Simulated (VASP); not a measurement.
## CaO: single point with PBE

Crystal: CaO.

```
CELL_PARAMETERS angstrom
0.00000 4.90976 4.90976
4.90976 0.00000 4.90976
4.90976 4.90976 0.00000
ATOMIC_POSITIONS crystal
Ca 0.98798 0.02788 0.97525
Ca 0.97605 0.02792 0.48422
Ca 0.99630 0.50050 0.00898
Ca 0.99342 0.52618 0.49141
Ca 0.50377 0.97148 0.99604
Ca 0.47995 0.99047 0.49688
Ca 0.50183 0.52397 0.99277
Ca 0.47362 0.49809 0.52223
O 0.25596 0.23383 0.25040
O 0.27142 0.23397 0.74804
O 0.23092 0.76679 0.21450
O 0.25168 0.73024 0.73573
O 0.74085 0.28141 0.22937
O 0.74535 0.27322 0.75947
O 0.73408 0.73574 0.25532
O 0.75012 0.73462 0.76936
```

```yaml
Program: VASP 6.6.1
Task: single point
Functional: PBE
Potentials_or_basis: VASP PAW PBE potentials, release 64 (Ca_sv, O)
Cutoff: 520 eV
k_mesh: 2 × 2 × 2
Occupations: fermi-dirac, width 0.112 eV
Spin: no spin polarisation
Dipole_correction: no
Further_INCAR_settings: LREAL = Auto; ALGO = Normal; EDIFF = 1e-06; NBANDS = 78
```

```
Pressure               : -2.0 GPa
Largest force          : 1.613 eV/Å
Band gap on the k mesh : 3.65 eV
```

Forces in eV/Å, atoms in the order of the input:
```
Ca   0.170  0.466 -0.275
Ca  -0.154  0.342  0.166
Ca  -0.132  0.188  0.153
Ca  -0.499 -0.111 -0.550
Ca   1.381 -0.069  0.516
Ca  -0.018 -0.315  0.541
Ca  -0.850  0.050 -1.370
Ca  -0.924  0.284  0.596
O    0.463 -0.197 -0.340
O   -0.056 -0.655 -0.397
O    0.792  0.559 -0.241
O    1.236 -0.364  0.453
O   -0.285  0.826 -0.665
O   -1.062 -0.532 -0.147
O    0.352  0.239  0.561
O   -0.413 -0.711  0.999
```

Stress tensor (GPa, compression positive):
```
-1.76 -0.03  0.21
-0.03 -2.48 -0.21
 0.21 -0.21 -1.75
```

Levels at points of the mesh, in eV from the valence-band top:
```csv
k point,band 62,band 63,band 64,band 65,band 66,band 67
"(0.00, 0.00, 0.00)",-0.04,-0.02,0.00,3.65,3.71,3.78
"(0.50, 0.00, 0.00)",-0.52,-0.46,-0.42,4.85,4.92,5.17
"(0.00, 0.50, 0.00)",-0.53,-0.47,-0.36,4.81,5.01,5.12
"(0.00, 0.00, 0.50)",-0.54,-0.48,-0.42,4.86,5.01,5.09
"(0.50, 0.50, 0.50)",-0.53,-0.43,-0.36,4.88,5.05,5.08
"(0.50, 0.50, 0.00)",-0.30,-0.27,-0.23,4.54,4.71,5.56
"(0.00, 0.50, 0.50)",-0.28,-0.26,-0.23,4.59,4.74,5.58
"(0.50, 0.00, 0.50)",-0.28,-0.24,-0.22,4.58,4.68,5.58
```

It took 9.6 min on 1 thread of AMD EPYC 7R43 64-Core Processor (Zen 3), on a shared host, peak memory 0.39 GiB.

Caveat: the k points lie up to 0.55 Å⁻¹ apart; the atoms stand as in a frame of molecular dynamics; forces of over 1 eV/Å act on the atoms, so gaps and moduli don't describe the material at rest. As with any semilocal functional, this PBE gap is likely too small.
